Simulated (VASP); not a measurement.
# ScAg3 (Fm-3m) in VASP: a series of runs

Runs on ScAg3. Level: LDA. Tasks: single point.

Program: VASP 6.6.1. These are calculated values, not measurements. Logs are shortened: lines on timing, memory, paths and dates and some standing lists are left out, and cuts for length are marked.

## Step 1: The cell of the first run

Symmetry: Fm-3m, No. 225, cubic system. The conventional cell has a = 6.482 Å, b = 6.482 Å, c = 6.482 Å, α = 90.00°, β = 90.00°, γ = 90.00°. Within 3.7 Å of Sc (site symmetry m-3m) lie 14 Ag at 2.81 to 3.24 Å. Ag (site symmetry m-3m) has 8 Ag at 2.81 Å and 6 Sc at 3.24 Å within 3.7 Å. Within 3.7 Å of Ag (site symmetry -43m) lie 4 Sc at 2.81 Å and 10 Ag at 2.81 to 3.24 Å.

## Step 2: Single point, LDA

Input file INCAR:

```
SYSTEM = ScAg3
PREC     = Accurate       ! precision mode
ENCUT    = 500            ! plane-wave cutoff, eV
EDIFF    = 1E-6           ! SCF threshold, eV
ISMEAR   = 1              ! smearing method
SIGMA    = 0.05           ! smearing width, eV
LREAL    = .FALSE.        ! projectors in reciprocal space
LASPH    = .TRUE.         ! aspherical terms in the spheres
NELM     = 120            ! most SCF steps
ALGO     = Normal         ! electronic algorithm
ISIF     = 2              ! what is computed and relaxed
LWAVE    = .FALSE.        ! write WAVECAR
LCHARG   = .FALSE.        ! write CHGCAR
NBANDS   = 30             ! bands
GGA_COMPAT= .FALSE.
```

Input file KPOINTS:

```
Automatic mesh
0
G
  6 6 6
  0 0 0
```

Input file POSCAR:

```
ScAg3
1.0
    0.0000000000      3.2410456839      3.2410456839
    3.2410456839      0.0000000000      3.2410456839
    3.2410456839      3.2410456839      0.0000000000
Sc Ag
1 3
Direct
    0.0000000000      0.0000000000      0.0000000000
    0.5000000000      0.5000000000      0.5000000000
    0.2500000000      0.2500000000      0.2500000000
    0.7500000000      0.7500000000      0.7500000000
```

Potentials or basis: VASP PAW LDA potentials, release 64 (Sc_sv, Ag).

Command:

```bash
$ cat potpaw_LDA.64/Sc_sv/POTCAR potpaw_LDA.64/Ag/POTCAR > POTCAR
$ mpirun -np 1 vasp_std > vasp.out
```

OUTCAR:

```text
SYSTEM = ScAg3
   PREC = Accurate
   ENCUT = 500
   EDIFF = 1E-6
   ISMEAR = 1
   LREAL = .FALSE.
   LASPH = .TRUE.
   NELM = 120
   ISIF = 2

 ion  position               nearest neighbor table
   1  0.000  0.000  0.000-   4 2.81   4 2.81   4 2.81   3 2.81   4 2.81   3 2.81   3 2.81   3 2.81
                             2 3.24   2 3.24   2 3.24   2 3.24   2 3.24   2 3.24
   2  0.500  0.500  0.500-   3 2.81   3 2.81   3 2.81   3 2.81   4 2.81   4 2.81   4 2.81   4 2.81
                             1 3.24   1 3.24   1 3.24   1 3.24   1 3.24   1 3.24
   3  0.250  0.250  0.250-   1 2.81   1 2.81   1 2.81   1 2.81   2 2.81   2 2.81   2 2.81   2 2.81
                             4 3.24   4 3.24   4 3.24   4 3.24   4 3.24   4 3.24
   4  0.750  0.750  0.750-   2 2.81   2 2.81   2 2.81   1 2.81   2 2.81   1 2.81   1 2.81   1 2.81
                             3 3.24   3 3.24   3 3.24   3 3.24   3 3.24   3 3.24

  LATTYP: Found a face centered cubic cell.
 ALAT       =     6.4820913678

  Lattice vectors:

 A1 = (   0.0000000000,   3.2410456839,   3.2410456839)
 A2 = (   3.2410456839,   0.0000000000,   3.2410456839)
 A3 = (   3.2410456839,   3.2410456839,   0.0000000000)

Analysis of symmetry for initial positions (statically):
=====================================================================
 Subroutine PRICEL returns:
 Original cell was already a primitive cell.

 Routine SETGRP: Setting up the symmetry group for a
 face centered cubic supercell.

 Subroutine GETGRP returns: Found 48 space group operations
 (whereof 48 operations were pure point group operations)
 out of a pool of 48 trial point group operations.

The static configuration has the point symmetry O_h .

Analysis of symmetry for dynamics (positions and initial velocities):
=====================================================================
 Subroutine PRICEL returns:
 Original cell was already a primitive cell.

 Routine SETGRP: Setting up the symmetry group for a
 face centered cubic supercell.

 Subroutine GETGRP returns: Found 48 space group operations
 (whereof 48 operations were pure point group operations)
 out of a pool of 48 trial point group operations.

The dynamic configuration has the point symmetry O_h .

 Subroutine INISYM returns: Found 48 space group operations
 (whereof 48 operations are pure point group operations),
 and found     1 'primitive' translations

----------------------------------------------------------------------------------------

                                     Primitive cell

  volume of cell :      68.0903

  direct lattice vectors                    reciprocal lattice vectors
     0.000000000  3.241045684  3.241045684    -0.154271198  0.154271198  0.154271198
     3.241045684  0.000000000  3.241045684     0.154271198 -0.154271198  0.154271198
     3.241045684  3.241045684  0.000000000     0.154271198  0.154271198 -0.154271198

  length of vectors
     4.583530762  4.583530762  4.583530762     0.267205553  0.267205553  0.267205553

  position of ions in fractional coordinates (direct lattice)
     0.000000000  0.000000000  0.000000000
     0.500000000  0.500000000  0.500000000
     0.250000000  0.250000000  0.250000000
     0.750000000  0.750000000  0.750000000

  ion indices of the primitive-cell ions
   primitive index   ion index
                 1           1
                 2           2
                 3           3
                 4           4

----------------------------------------------------------------------------------------

 KPOINTS: Automatic mesh

Automatic generation of k-mesh.
 Grid dimensions read from file:
 generate k-points for:    6    6    6

 Generating k-lattice:

  Cartesian coordinates                     Fractional coordinates (reciprocal lattice)
    -0.025711866  0.025711866  0.025711866     0.166666667  0.000000000  0.000000000
     0.025711866 -0.025711866  0.025711866     0.000000000  0.166666667  0.000000000
     0.025711866  0.025711866 -0.025711866     0.000000000  0.000000000  0.166666667

  Length of vectors
     0.044534259  0.044534259  0.044534259

  Shift w.r.t. Gamma in fractional coordinates (k-lattice)
     0.000000000  0.000000000  0.000000000

 Subroutine IBZKPT returns following result:
 ===========================================

 Found     16 irreducible k-points:

 Following reciprocal coordinates:
            Coordinates               Weight
  0.000000  0.000000  0.000000      1.000000
  0.166667  0.000000  0.000000      8.000000
  0.333333  0.000000  0.000000      8.000000
  0.500000  0.000000  0.000000      4.000000
  0.166667  0.166667  0.000000      6.000000
  0.333333  0.166667  0.000000     24.000000
[... 8 lines left out ...]
 -0.333333  0.333333  0.166667     24.000000
 -0.333333  0.500000  0.166667     12.000000
   k-points           NKPTS =     16   k-points in BZ     NKDIM =     16   number of bands    NBANDS=     30
   number of dos      NEDOS =    301   number of ions     NIONS =      4
   total plane-waves  NPLWV =  46656
   dimension x,y,z NGX =    36 NGY =   36 NGZ =   36
   dimension x,y,z NGXF=    72 NGYF=   72 NGZF=   72
   ions per type =               1   3
   NGX,Y,Z   is equivalent  to a cutoff of  13.06, 13.06, 13.06 a.u.
   NGXF,Y,Z  is equivalent  to a cutoff of  26.11, 26.11, 26.11 a.u.
 SYSTEM =  ScAg3
   PREC   = accura    normal or accurate (medium, high low for compatibility)
   ISTART =      0    job   : 0-new  1-cont  2-samecut
   ICHARG =      2    charge: 1-file 2-atom 10-const
   ISPIN  =      1    spin polarized calculation?
   LNONCOLLINEAR =      F non collinear calculations
   LSORBIT =      F    spin-orbit coupling
   LASPH  =      T    aspherical Exc in radial PAW
   ENCUT  =  500.0 eV  36.75 Ry    6.06 a.u.   8.36  8.36  8.36*2*pi/ulx,y,z
   NELM   =    120;   NELMIN=  2; NELMDL= -5     # of ELM steps
   EDIFF  = 0.1E-05   stopping-criterion for ELM
   LREAL  =      F    real-space projection
   EDIFFG = 0.1E-04   stopping-criterion for IOM
   NSW    =      0    number of steps for IOM
   IBRION =     -1    ionic relax: 0-MD 1-quasi-New 2-CG
   NFREE  =      0    steps in history (QN), initial steepest desc. (CG)
   ISIF   =      2    stress and relaxation
   ISYM   =      2    0-nonsym 1-usesym 2-fastsym
   POTIM  = 0.5000    time-step for ionic-motion
   TEBEG  =    0.0;   TEEND  =   0.0 temperature during run
   PSTRESS=    0.0 pullay stress
   NELECT =      44.0000    total number of electrons
   NUPDOWN=      -1.0000    fix difference up-down
   EMIN   =  10.00;   EMAX   =-10.00  energy-range for DOS
   EFERMI =   0.00;   METHOD = LEGACY
   ISMEAR =     1;   SIGMA  =   0.05  broadening in eV -4-tet -1-fermi 0-gaus
   EFERMI_NEDOS =   21; number of points for ismear=-14 and -15
   IALGO  =     38    algorithm
   IMIX   =      4    mixing-type and parameters
     AMIX     =   0.40;   BMIX     =  1.00
     AMIX_MAG =   1.60;   BMIX_MAG =  1.00
  volume/ion in A,a.u.               =      17.02       114.87
  Fermi-wavevector in a.u.,A,eV,Ry     =   1.415350  2.674624 27.255410  2.003216
  Thomas-Fermi vector in A             =   2.536798
   LORBIT       =      0    0 simple, 1 ext, 2 COOP (PROOUT), +10 PAW based schemes
   GGA     = CA    functional components
   LHFCALC =     F    Hartree Fock is set to
   AEXX    =    0.0000 exact exchange contribution
   IVDW    =     0    specifies the selected vdW correction
   LEPSILON=     F    determine dielectric tensor
   LRPA    =     F    only Hartree local field effects (RPA)
 non-spin polarized calculation
 Methfessel and Paxton  Order N= 1 SIGMA  =   0.05
  energy-cutoff  :      500.00
  volume of cell :       68.09
 maximum number of plane-waves:      1759
 NGX is ok and might be reduce to    36

 number of electron      43.9999993 magnetization

 Free energy of the ion-electron system (eV)
  ---------------------------------------------------
  ext. energy  EPLUGINS =         0.00000000
  ---------------------------------------------------
  free energy    TOTEN  =       -18.93528730 eV

  energy without entropy =      -18.93503830  energy(sigma->0) =      -18.93520430

 E-fermi :   8.0396     XC(G=0): -12.4076

 val. band max:        7.9778929963   @ k =   0.5000   0.1667   0.0000
 cond. band min:       8.0471015868   @ k =   0.5000   0.3333   0.0000
 fundamental gap:      0.0692085904
 Fermi energy:         8.0396244546

 k-point     1 :       0.0000    0.0000    0.0000
  band No.  band energies     occupation
      1     -41.2544      2.00000
      2     -20.2448      2.00000
      3     -20.2448      2.00000
      4     -20.2448      2.00000
      5       0.2578      2.00000
      6       1.5530      2.00000
[... 22 lines left out ...]
     29      14.0987      0.00000
     30      15.3322      0.00000

 k-point     2 :       0.1667    0.0000    0.0000
  band No.  band energies     occupation
      1     -41.2542      2.00000
      2     -20.2473      2.00000
      3     -20.2450      2.00000
      4     -20.2450      2.00000
      5       0.6032      2.00000
      6       1.6964      2.00000
[... 22 lines left out ...]
     29      14.1762      0.00000
     30      14.7262      0.00000

 k-point     3 :       0.3333    0.0000    0.0000
  band No.  band energies     occupation
      1     -41.2538      2.00000
      2     -20.2524      2.00000
      3     -20.2454      2.00000
      4     -20.2454      2.00000
      5       1.4770      2.00000
      6       2.0657      2.00000
[... 22 lines left out ...]
     29      13.7733      0.00000
     30      14.5702      0.00000

 k-point     4 :       0.5000    0.0000    0.0000
  band No.  band energies     occupation
      1     -41.2536      2.00000
      2     -20.2549      2.00000
      3     -20.2456      2.00000
      4     -20.2456      2.00000
      5       2.1088      2.00000
      6       2.2454      2.00000
[... 352 lines left out ...]
     29      14.9032      0.00000
     30      15.0093      0.00000

 k-point    15 :      -0.3333    0.3333    0.1667
  band No.  band energies     occupation
      1     -41.2534      2.00000
      2     -20.2520      2.00000
      3     -20.2495      2.00000
      4     -20.2461      2.00000
      5       1.8736      2.00000
      6       1.9163      2.00000
[... 22 lines left out ...]
     29      14.7873      0.00000
     30      15.8119      0.00000

 k-point    16 :      -0.3333    0.5000    0.1667
  band No.  band energies     occupation
      1     -41.2534      2.00000
      2     -20.2533      2.00000
      3     -20.2484      2.00000
      4     -20.2463      2.00000
      5       1.7024      2.00000
      6       1.7235      2.00000
[... 22 lines left out ...]
     29      15.0645      0.00000
     30      15.0927      0.00000

------------------------ aborting loop because EDIFF is reached ----------------------------------------

  FORCE on cell =-STRESS in cart. coord.  units (eV):
  Direction    XX          YY          ZZ          XY          YZ          ZX
  --------------------------------------------------------------------------------------
  -------------------------------------------------------------------------------------
  Total        0.1108734      0.1108734      0.1108734      0.0000000     -0.0000000      0.0000000
  in kB        2.6088709      2.6088709      2.6088709      0.0000000     -0.0000000      0.0000000
  external PRESSURE =       2.6088709 kB  Pullay stress =       0.0000000 kB

 VOLUME and BASIS-vectors are now :
 -----------------------------------------------------------------------------
  energy-cutoff  :      500.00
  volume of cell :       68.09
      direct lattice vectors                 reciprocal lattice vectors
     0.000000000  3.241045684  3.241045684    -0.154271198  0.154271198  0.154271198
     3.241045684  0.000000000  3.241045684     0.154271198 -0.154271198  0.154271198
     3.241045684  3.241045684  0.000000000     0.154271198  0.154271198 -0.154271198

 POSITION                                       TOTAL-FORCE (eV/Angst)
 -----------------------------------------------------------------------------------
      0.00000      0.00000      0.00000        -0.000000     -0.000000     -0.000000
      3.24105      3.24105      3.24105        -0.000000     -0.000000     -0.000000
      1.62052      1.62052      1.62052        -0.000000     -0.000000     -0.000000
      4.86157      4.86157      4.86157         0.000000      0.000000      0.000000
 -----------------------------------------------------------------------------------
    total drift:                                0.000000      0.000000      0.000000

  FREE ENERGIE OF THE ION-ELECTRON SYSTEM (eV)
  ---------------------------------------------------
  free  energy   TOTEN  =       -18.9352872979 eV

  energy  without entropy=      -18.9350382999  energy(sigma->0) =      -18.93520430
```

Run time: 29 s. Hardware: 1 thread of Intel Xeon 8481C, shared host; peak memory 0.18 GiB.

Results:

```
Free energy            : -18.9353 eV
Pressure               : 0.3 GPa
Band gap on the k mesh : zero (bands 22 and 23 overlap by 1.78 eV)
```

Levels at points of the mesh, in eV from the Fermi level:
```csv
k point,band 20,band 21,band 22,band 23,band 24,band 25
"(0.00, 0.00, 0.00)",-3.90,0.69,0.69,0.69,2.17,2.17
"(0.50, 0.00, 0.00)",-3.68,-2.71,0.35,0.35,1.86,1.87
"(0.50, 0.50, 0.00)",-2.73,-2.23,-0.08,-0.08,-0.07,1.86
```

[end of part 1 of 2]

The gap in the log of VASP goes by the Fermi energy; the results here count the filled bands.